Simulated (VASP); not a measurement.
# Co (Cmcm) in VASP: single point with PBE

Aim: the single point of Co with PBE.

All numbers are computed with VASP 6.6.1; they aren't measurements. Logs are shortened: lines on timing, memory, paths and dates and some standing lists are left out, and cuts for length are marked.

**1. The cell of the first run**

The typed cell holds 2 atoms: a = 2.999 Å, b = 2.999 Å, c = 4.910 Å, α = 90.00°, β = 90.00°, γ = 70.27°.

This isn't the form of Co at room conditions, which is hcp.

**2. Single point, PBE, collinear spin, ferromagnetic start**

The input, INCAR:

```
PREC = Accurate ; ENCUT = 690
EDIFF = 1E-6 ; ISMEAR = 0
SIGMA = 0.1 ; LREAL = F
LASPH = T ; NELM = 200
ALGO = Normal ; ISIF = 2
LWAVE = F ; LCHARG = T
ISPIN = 2 ; MAGMOM = 3 3
LORBIT = 11 ; LMAXMIX = 4
GGA = PE ; LELF = T
LVHAR = T ; NBANDS = 28
GGA_COMPAT = F
```

The input, KPOINTS:

```
Automatic mesh
0
Gamma
  6 6 4
```

The input, POSCAR:

```
Co
1.0
    2.4526882437     -1.7259802144      0.0000000000
    2.4526882437      1.7259802144      0.0000000000
    0.0000000000      0.0000000000      4.9101939246
Co
2
Direct
    0.7498240020      0.2501759980      0.2500000000
    0.2501759980      0.7498240020      0.7500000000
```

Potentials or basis: VASP PAW PBE potentials, release 64 (Co_sv).

On the command line:

```
$ cat potpaw_PBE.64/Co_sv/POTCAR > POTCAR
$ mpirun -np 1 vasp_std > vasp.out
```

OUTCAR:

```text
PREC = Accurate
   ENCUT = 690
   EDIFF = 1E-6
   ISMEAR = 0
   LREAL = F
   LASPH = T
   NELM = 200
   ISIF = 2
   ISPIN = 2
   LORBIT = 11
   GGA = PE

 ion  position               nearest neighbor table
   1  0.750  0.250  0.250-
   2  0.250  0.750  0.750-

  LATTYP: Found a base centered orthorhombic cell.
 ALAT       =     3.4519604288
 B/A-ratio  =     1.4210407647
 C/A-ratio  =     1.4224363303

  Lattice vectors:

 A1 = (  -2.4526882437,  -1.7259802144,   0.0000000000)
 A2 = (   2.4526882437,  -1.7259802144,   0.0000000000)
 A3 = (   0.0000000000,   0.0000000000,   4.9101939246)

Analysis of symmetry for initial positions (statically):
=====================================================================
 Subroutine PRICEL returns:
 Original cell was already a primitive cell.

 Routine SETGRP: Setting up the symmetry group for a
 base centered orthorhombic supercell.

 Subroutine GETGRP returns: Found  8 space group operations
 (whereof  4 operations were pure point group operations)
 out of a pool of  8 trial point group operations.

The static configuration has the point symmetry C_2h.
 The point group associated with its full space group is D_2h.

Analysis of symmetry for dynamics (positions and initial velocities):
=====================================================================
 Subroutine PRICEL returns:
 Original cell was already a primitive cell.

 Routine SETGRP: Setting up the symmetry group for a
 base centered orthorhombic supercell.

 Subroutine GETGRP returns: Found  8 space group operations
 (whereof  4 operations were pure point group operations)
 out of a pool of  8 trial point group operations.

The dynamic configuration has the point symmetry C_2h.
 The point group associated with its full space group is D_2h.

Analysis of structural, dynamic, and magnetic symmetry:
=====================================================================
 Subroutine PRICEL returns:
 Original cell was already a primitive cell.

 Routine SETGRP: Setting up the symmetry group for a
 base centered orthorhombic supercell.

 Subroutine GETGRP returns: Found  8 space group operations
 (whereof  4 operations were pure point group operations)
 out of a pool of  8 trial point group operations.

The overall configuration has the point symmetry C_2h.
 The point group associated with its full space group is D_2h.

 Subroutine INISYM returns: Found  8 space group operations
 (whereof  4 operations are pure point group operations),
 and found     1 'primitive' translations

----------------------------------------------------------------------------------------

                                     Primitive cell

  volume of cell :      41.5726

  direct lattice vectors                    reciprocal lattice vectors
     2.452688244 -1.725980214  0.000000000     0.203857951 -0.289690459  0.000000000
     2.452688244  1.725980214  0.000000000     0.203857951  0.289690459  0.000000000
     0.000000000  0.000000000  4.910193925     0.000000000  0.000000000  0.203657944

  length of vectors
     2.999114423  2.999114423  4.910193925     0.354229623  0.354229623  0.203657944

  position of ions in fractional coordinates (direct lattice)
     0.749824002  0.250175998  0.250000000
     0.250175998  0.749824002  0.750000000

  ion indices of the primitive-cell ions
   primitive index   ion index
                 1           1
                 2           2

----------------------------------------------------------------------------------------

 KPOINTS: Automatic mesh

Automatic generation of k-mesh.
 Grid dimensions read from file:
 generate k-points for:    6    6    4

 Generating k-lattice:

  Cartesian coordinates                     Fractional coordinates (reciprocal lattice)
     0.033976325 -0.048281743  0.000000000     0.166666667  0.000000000  0.000000000
     0.033976325  0.048281743  0.000000000     0.000000000  0.166666667  0.000000000
     0.000000000  0.000000000  0.050914486     0.000000000  0.000000000  0.250000000

  Length of vectors
     0.059038271  0.059038271  0.050914486

  Shift w.r.t. Gamma in fractional coordinates (k-lattice)
     0.000000000  0.000000000  0.000000000

 Subroutine IBZKPT returns following result:
 ===========================================

 Found     39 irreducible k-points:

 Following reciprocal coordinates:
            Coordinates               Weight
  0.000000  0.000000  0.000000      1.000000
  0.166667  0.000000  0.000000      4.000000
  0.333333  0.000000  0.000000      4.000000
  0.500000  0.000000  0.000000      2.000000
  0.166667  0.166667  0.000000      2.000000
  0.333333  0.166667  0.000000      4.000000
[... 16 lines left out ...]
  0.333333  0.333333  0.250000      4.000000
  0.500000  0.333333  0.250000      8.000000
 [... further k-points ...]
   k-points           NKPTS =     39   k-points in BZ     NKDIM =     39   number of bands    NBANDS=     28
   number of dos      NEDOS =    301   number of ions     NIONS =      2
   total plane-waves  NPLWV =  32928
   dimension x,y,z NGX =    28 NGY =   28 NGZ =   42
   dimension x,y,z NGXF=    56 NGYF=   56 NGZF=   84
   ions per type =               2
   NGX,Y,Z   is equivalent  to a cutoff of  15.52, 15.52, 14.22 a.u.
   NGXF,Y,Z  is equivalent  to a cutoff of  31.04, 31.04, 28.44 a.u.
 SYSTEM =  unknown system
   PREC   = accura    normal or accurate (medium, high low for compatibility)
   ISTART =      0    job   : 0-new  1-cont  2-samecut
   ICHARG =      2    charge: 1-file 2-atom 10-const
   ISPIN  =      2    spin polarized calculation?
   LNONCOLLINEAR =      F non collinear calculations
   LSORBIT =      F    spin-orbit coupling
   LASPH  =      T    aspherical Exc in radial PAW
   ENCUT  =  690.0 eV  50.71 Ry    7.12 a.u.   6.42  6.42 10.52*2*pi/ulx,y,z
   NELM   =    200;   NELMIN=  2; NELMDL= -5     # of ELM steps
   EDIFF  = 0.1E-05   stopping-criterion for ELM
   LREAL  =      F    real-space projection
   EDIFFG = 0.1E-04   stopping-criterion for IOM
   NSW    =      0    number of steps for IOM
   IBRION =     -1    ionic relax: 0-MD 1-quasi-New 2-CG
   NFREE  =      0    steps in history (QN), initial steepest desc. (CG)
   ISIF   =      2    stress and relaxation
   ISYM   =      2    0-nonsym 1-usesym 2-fastsym
   POTIM  = 0.5000    time-step for ionic-motion
   TEBEG  =    0.0;   TEEND  =   0.0 temperature during run
   PSTRESS=    0.0 pullay stress
   NELECT =      34.0000    total number of electrons
   NUPDOWN=      -1.0000    fix difference up-down
   EMIN   =  10.00;   EMAX   =-10.00  energy-range for DOS
   EFERMI =   0.00;   METHOD = LEGACY
   ISMEAR =     0;   SIGMA  =   0.10  broadening in eV -4-tet -1-fermi 0-gaus
   EFERMI_NEDOS =   21; number of points for ismear=-14 and -15
   IALGO  =     38    algorithm
   IMIX   =      4    mixing-type and parameters
     AMIX     =   0.40;   BMIX     =  1.00
     AMIX_MAG =   1.60;   BMIX_MAG =  1.00
  volume/ion in A,a.u.               =      20.79       140.27
  Fermi-wavevector in a.u.,A,eV,Ry     =   1.530966  2.893106 31.890108  2.343857
  Thomas-Fermi vector in A             =   2.638376
   LORBIT       =     11    0 simple, 1 ext, 2 COOP (PROOUT), +10 PAW based schemes
   GGA     = PE    functional components
   LHFCALC =     F    Hartree Fock is set to
   AEXX    =    0.0000 exact exchange contribution
   IVDW    =     0    specifies the selected vdW correction
   LEPSILON=     F    determine dielectric tensor
   LRPA    =     F    only Hartree local field effects (RPA)
 spin polarized calculation
 Gauss-broadening in eV      SIGMA  =   0.10
  energy-cutoff  :      690.00
  volume of cell :       41.57
 maximum number of plane-waves:      1734
 NGX is ok and might be reduce to    28
   NGX = 13   NGY = 13   NGZ = 21

 number of electron      34.0000001 magnetization       4.0036632

 Free energy of the ion-electron system (eV)
  ---------------------------------------------------
  ext. energy  EPLUGINS =         0.00000000
  ---------------------------------------------------
  free energy    TOTEN  =       -10.90762404 eV

  energy without entropy =      -10.88142712  energy(sigma->0) =      -10.89452558

 E-fermi :   4.7434     XC(G=0): -10.2929

 val. band max:        4.7415529445   @ k =  -0.3333   0.1667   0.2500
 cond. band min:       4.7487766939   @ k =  -0.3333   0.1667   0.5000
 fundamental gap:      0.0072237494
 Fermi energy:         4.7433670453

 spin component 1

 k-point     1 :       0.0000    0.0000    0.0000
  band No.  band energies     occupation
      1     -91.5688      1.00000
      2     -91.5663      1.00000
      3     -54.8541      1.00000
      4     -54.8293      1.00000
      5     -54.8187      1.00000
      6     -54.8094      1.00000
[... 20 lines left out ...]
     27      23.0342      0.00000
     28      23.0906      0.00000

 k-point     2 :       0.1667    0.0000    0.0000
  band No.  band energies     occupation
      1     -91.5683      1.00000
      2     -91.5662      1.00000
      3     -54.8521      1.00000
      4     -54.8306      1.00000
      5     -54.8202      1.00000
      6     -54.8122      1.00000
[... 20 lines left out ...]
     27      22.0770      0.00000
     28      22.9970      0.00000

 k-point     3 :       0.3333    0.0000    0.0000
  band No.  band energies     occupation
      1     -91.5672      1.00000
      2     -91.5660      1.00000
      3     -54.8468      1.00000
      4     -54.8343      1.00000
      5     -54.8244      1.00000
      6     -54.8200      1.00000
[... 616 lines left out ...]
      3     -54.8473      1.00000
      4     -54.8320      1.00000
      5     -54.8251      1.00000
      6     -54.8179      1.00000
[... 20 lines left out ...]
     27      17.2322      0.00000
     28      21.0012      0.00000

 k-point    24 :       0.5000    0.3333    0.2500
  band No.  band energies     occupation
      1     -91.5662      1.00000
      2     -91.5649      1.00000
      3     -54.8460      1.00000
      4     -54.8338      1.00000
      5     -54.8263      1.00000
      6     -54.8205      1.00000
[... 20 lines left out ...]
     27      18.0082      0.00000
     28      18.8287      0.00000

 [... further k-points ...]

 spin component 2

 k-point     1 :       0.0000    0.0000    0.0000
  band No.  band energies     occupation
      1     -89.0804      1.00000
      2     -89.0776      1.00000
      3     -52.4177      1.00000
      4     -52.3896      1.00000
      5     -52.3889      1.00000
      6     -52.3789      1.00000
[... 20 lines left out ...]
     27      23.3315      0.00000
     28      23.4668      0.00000

 k-point     2 :       0.1667    0.0000    0.0000
  band No.  band energies     occupation
      1     -89.0798      1.00000
      2     -89.0774      1.00000
      3     -52.4153      1.00000
      4     -52.3915      1.00000
      5     -52.3903      1.00000
      6     -52.3824      1.00000
[... 20 lines left out ...]
     27      22.1580      0.00000
     28      22.9489      0.00000

 k-point     3 :       0.3333    0.0000    0.0000
  band No.  band energies     occupation
      1     -89.0786      1.00000
      2     -89.0772      1.00000
      3     -52.4091      1.00000
      4     -52.3970      1.00000
      5     -52.3946      1.00000
      6     -52.3925      1.00000
[... 616 lines left out ...]
      3     -52.4098      1.00000
      4     -52.3970      1.00000
      5     -52.3923      1.00000
      6     -52.3899      1.00000
[... 20 lines left out ...]
     27      17.4587      0.00000
     28      21.2667      0.00000

 k-point    24 :       0.5000    0.3333    0.2500
  band No.  band energies     occupation
      1     -89.0774      1.00000
      2     -89.0760      1.00000
      3     -52.4091      1.00000
      4     -52.3980      1.00000
      5     -52.3974      1.00000
      6     -52.3930      1.00000
[... 20 lines left out ...]
     27      18.3126      0.00000
     28      19.1286      0.00000

 [... further k-points ...]

------------------------ aborting loop because EDIFF is reached ----------------------------------------

  FORCE on cell =-STRESS in cart. coord.  units (eV):
  Direction    XX          YY          ZZ          XY          YZ          ZX
  --------------------------------------------------------------------------------------
  -------------------------------------------------------------------------------------
  Total       -7.1465564     -7.2848386     -7.4407978      0.0000000      0.0000000      0.0000000
  in kB     -275.4232544   -280.7525530   -286.7631104      0.0000000      0.0000000      0.0000000
  external PRESSURE =    -280.9796393 kB  Pullay stress =       0.0000000 kB

 VOLUME and BASIS-vectors are now :
 -----------------------------------------------------------------------------
  energy-cutoff  :      690.00
  volume of cell :       41.57
      direct lattice vectors                 reciprocal lattice vectors
     2.452688244 -1.725980214  0.000000000     0.203857951 -0.289690459  0.000000000
     2.452688244  1.725980214  0.000000000     0.203857951  0.289690459  0.000000000
     0.000000000  0.000000000  4.910193925     0.000000000  0.000000000  0.203657944

 POSITION                                       TOTAL-FORCE (eV/Angst)
 -----------------------------------------------------------------------------------
      2.45269     -0.86238      1.22755         0.000000      0.000167     -0.000000
      2.45269      0.86238      3.68265         0.000000     -0.000167      0.000000
 -----------------------------------------------------------------------------------
    total drift:                               -0.000000     -0.000000      0.000000

  FREE ENERGIE OF THE ION-ELECTRON SYSTEM (eV)
  ---------------------------------------------------
  free  energy   TOTEN  =       -10.9076240402 eV

  energy  without entropy=      -10.8814271218  energy(sigma->0) =      -10.89452558

 total charge

# of ion       s       p       d       tot
------------------------------------------
    1        2.168   6.017   6.673  14.858
    2        2.168   6.017   6.673  14.858
--------------------------------------------------
tot          4.336  12.033  13.346  29.715

 magnetization (x)

# of ion       s       p       d       tot
------------------------------------------
    1        0.005  -0.007   2.075   2.072
    2        0.005  -0.007   2.075   2.072
--------------------------------------------------
tot          0.009  -0.014   4.149   4.145
```

Wall time 3.4 min (1 thread of AMD EPYC 7R43 (Zen 3), shared host); peak memory 0.22 GiB.

Results:

```yaml
Free_energy: -10.9076 eV
Pressure: -28.1 GPa
Band_gap_on_the_k_mesh: zero (filled and empty bands overlap)
Net_moment: 4.00 μB per cell
Site_moments: Co +2.07 μB
Valence_electrons_inside_the_program's_atomic_spheres: Co 14.86
```

Levels at points of the mesh, in eV from the Fermi level:
Spin up:
```csv
k point,band 16,band 17,band 18,band 19,band 20,band 21,band 22,band 23
"(0.00, 0.00, 0.00)",-2.35,-2.33,-2.22,-1.50,0.30,2.22,11.93,12.85
"(0.50, 0.00, 0.00)",-2.18,-2.03,-2.03,-0.03,-0.03,5.92,5.92,6.35
"(0.50, 0.50, 0.00)",-1.56,-1.53,-1.45,0.32,2.23,5.94,5.95,6.08
"(0.00, 0.00, 0.50)",-2.35,-2.21,-2.21,-1.97,-1.97,9.30,9.30,14.09
"(0.50, 0.00, 0.50)",-2.21,-1.47,-1.47,0.34,0.34,2.26,2.26,11.83
"(0.50, 0.50, 0.50)",-2.06,-1.49,-1.49,2.54,2.54,3.08,3.08,8.19
```
Spin down:
```tsv
k point	band 11	band 12	band 13	band 14	band 15	band 16	band 17	band 18	band 19	band 20
(0.00, 0.00, 0.00)	-1.21	-0.77	-0.76	-0.75	0.17	0.28	0.33	0.46	0.48	0.53
(0.50, 0.00, 0.00)	-1.10	-1.10	-1.04	-1.04	0.25	0.25	0.42	0.42	1.15	1.15
(0.50, 0.50, 0.00)	-1.26	-1.20	0.18	0.22	0.22	0.23	0.25	0.32	0.53	3.19
(0.00, 0.00, 0.50)	-0.99	-0.99	-0.82	-0.82	-0.25	-0.25	0.30	0.30	0.50	0.50
(0.50, 0.00, 0.50)	-1.22	-1.22	0.20	0.20	0.28	0.28	0.33	0.33	0.54	0.54
(0.50, 0.50, 0.50)	-0.94	-0.94	-0.60	-0.60	-0.20	-0.20	0.27	0.27	3.02	3.02
```

Caveat: the k points lie up to 0.37 Å⁻¹ apart, too coarse for converged energies and pressures of a metal.
